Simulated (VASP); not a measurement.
Wanted: the native input for a VASP 6.6.1 run.

```
Task                   : single point
Functional             : r2SCAN
Potentials or basis    : VASP PAW PBE potentials, release 64 (Se)
Cutoff                 : 520 eV
k mesh                 : 4 × 4 × 8
Occupations            : gaussian, width 0.1 eV
Spin                   : no spin polarisation
Dipole correction      : no
Further INCAR settings : ALGO = Normal; EDIFF = 1e-07; NBANDS = 20
```

The system is Se.

```
Se
1.0
     4.54197    0.00000    0.00000
     0.00000    8.20756    0.00000
     0.00000    0.00000    2.70593
Se
4
Direct
  0.67319 0.38754 0.50771
  0.82681 0.88754 0.49229
  0.32681 0.61246 0.50771
  0.17319 0.11246 0.49229
```

One way to write it, as run:

POSCAR

```
Se
1.0
    4.5419668655      0.0000000000      0.0000000000
    0.0000000000      8.2075614645      0.0000000000
    0.0000000000      0.0000000000      2.7059319706
Se
4
Direct
    0.6731912820      0.3875397752      0.5077098882
    0.8268087180      0.8875397752      0.4922901118
    0.3268087180      0.6124602248      0.5077098882
    0.1731912820      0.1124602248      0.4922901118
```

INCAR.step1

```
PREC     = Accurate       # precision mode
ENCUT    = 520            # plane-wave cutoff, eV
ISMEAR   = 0              # smearing method
SIGMA    = 0.1            # smearing width, eV
LREAL    = False          # projectors in reciprocal space
LASPH    = True           # aspherical terms in the spheres
NELM     = 80             # most SCF steps
NBANDS   = 20             # bands
GGA      = PE             # functional
ALGO     = Normal         # electronic algorithm
EDIFF    = 1E-4           # SCF threshold, eV
LWAVE    = True           # write WAVECAR
LCHARG   = False          # write CHGCAR
```

INCAR.step2

```
PREC     = Accurate       # precision mode
ENCUT    = 520            # plane-wave cutoff, eV
EDIFF    = 1E-7           # SCF threshold, eV
ISMEAR   = 0              # smearing method
SIGMA    = 0.1            # smearing width, eV
LREAL    = False          # projectors in reciprocal space
LASPH    = True           # aspherical terms in the spheres
NELM     = 80             # most SCF steps
ALGO     = Normal         # electronic algorithm
ISIF     = 2              # what is computed and relaxed
LWAVE    = False          # write WAVECAR
LCHARG   = False          # write CHGCAR
METAGGA  = R2SCAN         # meta-GGA
LMIXTAU  = True         
NBANDS   = 20             # bands
ISTART   = 1
```

KPOINTS

```
regular mesh
0
Gamma
  4 4 8
```

Potentials or basis: VASP PAW PBE potentials, release 64 (Se).

Run with:

```console
$ cat potpaw_PBE.64/Se/POTCAR > POTCAR
$ cp INCAR.step1 INCAR
$ mpirun -np 1 vasp_std > vasp.out
$ cp INCAR.step2 INCAR
$ mpirun -np 1 vasp_std > vasp.out
```

It gave:

```
Pressure               : -0.1 GPa
Largest force          : 0.034 eV/Å
Band gap on the k mesh : zero (bands 12 and 13 overlap by 2.98 eV)
```

Caveat: the PAW data sets were made with another functional, which shifts forces and pressure a little.

Wall time 3.9 min on 1 thread of Intel Xeon 8481C (shared host), peak memory 0.25 GiB.
